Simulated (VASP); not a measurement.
OsBr: relaxation of cell and atoms with PBE

Crystal: OsBr.

```
Os Br
1.0
     3.20943    0.00000    0.00000
     0.00000    3.20943    0.00000
     0.00000    0.00000    3.20943
Os Br
1 1
Direct
  0.00000 0.00000 0.00000
  0.50000 0.50000 0.50000
```

```
Program                : VASP 6.6.1
Task                   : relaxation of cell and atoms
Functional             : PBE
Potentials or basis    : VASP PAW PBE potentials, release 64 (Os, Br)
Cutoff                 : 600 eV
k mesh                 : 18 × 18 × 18
Occupations            : gaussian, width 0.1 eV
Spin                   : no spin polarisation
Dipole correction      : no
Further INCAR settings : ALGO = Normal; EDIFF = 1e-06; IBRION = 2; EDIFFG = -0.01; NSW = 100; ISIF = 3
```

```json
{
  "Relaxed volume": "16.66 Å³/atom",
  "Relaxed cell": "a = 3.218 Å, b = 3.218 Å, c = 3.218 Å, α = 90.00°, β = 90.00°, γ = 90.00°",
  "Space group after relaxing (to 0.1 Å)": "Pm-3m (No. 221)",
  "Energy gained by relaxing": "0.5 meV/atom",
  "Ionic steps": "3",
  "Pressure after relaxing": "0.0 GPa",
  "Band gap on the k mesh": "zero (an odd number of electrons rules out a gap without spin polarisation)"
}
```

The path:
| step | energy change (eV) | largest force (eV/Å) | pressure (GPa) | volume (Å³) |
| --- | --- | --- | --- | --- |
| 1 | 0.0000 | 0.0000 | 1.20 | 33.06 |
| 2 | 0.0007 | 0.0000 | -1.49 | 33.66 |
| 3 | -0.0009 | 0.0000 | 0.00 | 33.31 |

Final structure:
```cif
data_structure
_symmetry_space_group_name_H-M 'P 1'
_symmetry_Int_Tables_number 1
_cell_length_a 3.2177
_cell_length_b 3.2177
_cell_length_c 3.2177
_cell_angle_alpha 90.000
_cell_angle_beta 90.000
_cell_angle_gamma 90.000
_cell_volume 33.31
loop_
_atom_site_label
_atom_site_type_symbol
_atom_site_fract_x
_atom_site_fract_y
_atom_site_fract_z
_atom_site_occupancy
Os1 Os 0.00000 0.00000 0.00000 1
Br1 Br 0.50000 0.50000 0.50000 1
```

Levels at points of the mesh, in eV from the Fermi level:
```csv
k point,band 5,band 6,band 7,band 8,band 9,band 10
"(0.00, 0.00, 0.00)",-4.15,-4.15,-1.47,-0.75,-0.75,-0.75
"(0.50, 0.00, 0.00)",-3.41,-0.49,0.16,1.45,1.45,3.29
"(0.50, 0.50, 0.00)",-3.16,-2.04,-2.04,-1.69,0.60,2.00
"(0.50, 0.50, 0.50)",0.69,0.69,1.61,1.61,1.61,2.03
```

Wall time 2.8 min on 1 thread of Intel(R) Xeon(R) Platinum 8275CL CPU @ 3.00GHz (Skylake/Cascade Lake), on a shared host, peak memory 0.27 GiB.

Caveat: spin-orbit coupling is left out, which moves the levels of the heavy elements; an odd number of electrons without spin polarisation forces a metal; a magnetic or distorted state may lie lower.
